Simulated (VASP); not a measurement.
**AgPt3: single point with LDA**

Crystal: AgPt3.

```
Ag Pt
1.0
     3.89903    0.00000    0.00000
     0.00000    3.89903    0.00000
     0.00000    0.00000    3.89903
Ag Pt
1 3
Direct
  0.00000 0.00000 0.00000
  0.00000 0.50000 0.50000
  0.50000 0.00000 0.50000
  0.50000 0.50000 0.00000
```

```
Program             : VASP 6.6.1
Task                : single point
Functional          : LDA
Potentials or basis : VASP PAW LDA potentials, release 64 (Ag, Pt)
Cutoff              : 500 eV
k mesh              : 5 × 5 × 5
Occupations         : methfessel-paxton, width 0.1 eV
Spin                : no spin polarisation
```

```yaml
Pressure: 3.7 GPa
Band_gap_on_the_k_mesh: zero (an odd number of electrons rules out a gap without spin polarisation)
```

Levels at points of the mesh, in eV from the Fermi level:
```csv
k point,band 17,band 18,band 19,band 20,band 21,band 22,band 23,band 24
"(0.00, 0.00, 0.00)",-0.43,0.33,0.75,0.75,0.75,1.94,1.94,1.94
```

Run time: 17 s on 1 thread of Intel(R) Xeon(R) Processor (Emerald Rapids) (shared host), peak memory 0.14 GiB.

Caveat: the cell stands under pressure; spin-orbit coupling is left out, which moves the levels of the heavy elements.
